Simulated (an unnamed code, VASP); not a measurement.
CsBr in VASP and in the unnamed code

```
Cs Br
1.0
     4.45138    0.00000    0.00000
     0.00000    4.45138    0.00000
     0.00000    0.00000    4.45138
Cs Br
1 1
Direct
  0.00000 0.00000 0.00000
  0.50000 0.50000 0.50000
```

Alike in both runs: task single point; functional PBEsol; k mesh 6 × 6 × 6; occupations gaussian, width 0.02 eV; no spin polarisation.

```csv
,VASP,unnamed code
version,VASP 6.6.1,unnamed code
potentials or method,"VASP PAW PBE potentials, release 64 (Cs_sv, Br), cutoff 500 eV","scalar-relativistic, plane waves, PAW"
valence electrons in the cell,16,16
```

VASP gave:

```
gap on the k mesh at the Fermi level (eV) : 3.93
least direct gap on the mesh (eV)         : 3.96
pressure (GPa)                            : -1.5
```

Task: Estimate the unnamed code's values.

Result: gap on the k mesh at the Fermi level (eV): 3.94; least direct gap on the mesh (eV): 3.97; pressure (GPa): -1.6.

VASP's potentials were made for PBE, not for PBEsol. The functional is the same, so the differences come from potentials, cutoffs and numerics.

Neither program's run includes spin-orbit coupling.

Cost of the runs:

|  | VASP | unnamed code |
| --- | --- | --- |
| wall time | not given | 3.7 s |
| run on | 1 core | 1 thread |
| processor | Intel Xeon 8259CL | not recorded |
| launch command | `mpirun -np 1 vasp_std > vasp.out` | `dft run input.yaml --threads 1 --pin off --max-ram 1331MiB --backend cpu --events-out ev --progress --plain --runs-dir out` |

Each time is that of a single run on a shared host, so it is rough. A run may also have computed things that aren't shown. The unnamed code was a development build.
